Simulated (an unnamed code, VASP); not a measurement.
**Two plane-wave programs on Ga2SnO2**

```
Ga Sn O
1.0
     1.59020   -2.75431    0.00000
    -4.77060   -2.75431    0.00000
     0.00000    0.00000   -9.40157
Ga Sn O
4 2 4
Direct
  0.50000 0.83333 0.72537
  0.00000 0.33333 0.72537
  0.00000 0.66667 0.27463
  0.50000 0.16667 0.27463
  0.00000 0.00000 0.00000
  0.50000 0.50000 0.00000
  0.00000 0.66667 0.65347
  0.50000 0.16667 0.65347
  0.50000 0.83333 0.34653
  0.00000 0.33333 0.34653
```

Alike in both runs: task single point; functional PBE; k mesh 6 × 4 × 4; occupations gaussian, width 0.2 eV; no spin polarisation.

|  | VASP | unnamed code |
| --- | --- | --- |
| version | VASP 6.6.1 | unnamed code |
| potentials or method | VASP PAW PBE potentials, release 64 (Ga_d, Sn_d, O) | scalar-relativistic, plane waves, PAW |
| plane-wave cutoff (eV) | 520 | 420 |
| valence electrons in the cell | 104 | 104 |

The unnamed code gave:

```
gap on the k mesh at the Fermi level (eV)                     : none
pressure (GPa)                                                : 0.0
traceless stress, the component that is largest in VASP (GPa) : -0.04
rms of the force components (eV/Å)                            : 0.011
```

**Question.** What did VASP give for the same quantities?

**Answer.** gap on the k mesh at the Fermi level (eV): none; pressure (GPa): 0.3; traceless stress, the component that is largest in VASP (GPa): -0.32; rms of the force components (eV/Å): 0.012.

Atom by atom the forces differ by 0.020 eV/Å (rms over components). A gap of «none» marks a metal or a gap that the smearing closes.

Time and hardware:

|  | VASP | unnamed code |
| --- | --- | --- |
| wall time | not given | 25 s |
| run on | 1 core | 1 thread |
| processor | AMD EPYC 9755 | Intel Xeon Platinum 8259CL (Skylake/Cascade Lake) |
| launch command | `mpirun -np 1 vasp_std > vasp.out` | `dft run input.yaml --threads 1 --pin off --max-ram 2560MiB --backend cpu --events-out ev --progress --plain --runs-dir out` |

Each run was timed once on a host shared with other jobs, which can slow it. A run may also have computed things that aren't shown. The unnamed code was a development build.
